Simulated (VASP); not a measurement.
Crystal: ZnSe.

```
Zn Se
1.0
     0.00000    2.83380    2.83380
     2.83380    0.00000    2.83380
     2.83380    2.83380    0.00000
Zn Se
1 1
Direct
  0.00000 0.00000 0.00000
  0.75000 0.75000 0.75000
```

- Program: VASP 6.6.1
- Task: relaxation of cell and atoms
- Functional: LDA
- Potentials or basis: VASP PAW LDA potentials, release 64 (Zn, Se)
- Cutoff: 500 eV
- k mesh: 8 × 8 × 8
- Occupations: gaussian, width 0.02 eV
- Spin: no spin polarisation

At the start: pressure -3.1 GPa; volume 22.76 Å³/atom.

Question: Where does the relaxation end?

Answer: Over 3 steps the energy falls by 10.8 meV/atom and the volume is 21.68 Å³/atom (-4.7 %); space group F-43m (No. 216, to 0.1 Å) before and after.

The path:
```tsv
step	energy change (eV)	largest force (eV/Å)	pressure (GPa)	volume (Å³)
1	0.0000	0.0000	-3.10	45.51
2	-0.0191	0.0000	1.17	42.68
3	-0.0216	0.0000	0.00	43.36
```

Final structure:
```yaml
crystal:
  lattice:
    - [0.00000, 2.78848, 2.78848]
    - [2.78848, 0.00000, 2.78848]
    - [2.78848, 2.78848, 0.00000]
  atoms:
    - { symbol: Zn, position: [0.00000, 0.00000, 0.00000] }
    - { symbol: Se, position: [0.75000, 0.75000, 0.75000] }
```

The LDA cell relaxation behind this (2 atoms in its input) took 44 s of wall time on one MPI rank of Intel Xeon (Emerald Rapids). Launch command: `mpirun -np 1 vasp_std > vasp.out`. The host was shared with other jobs.
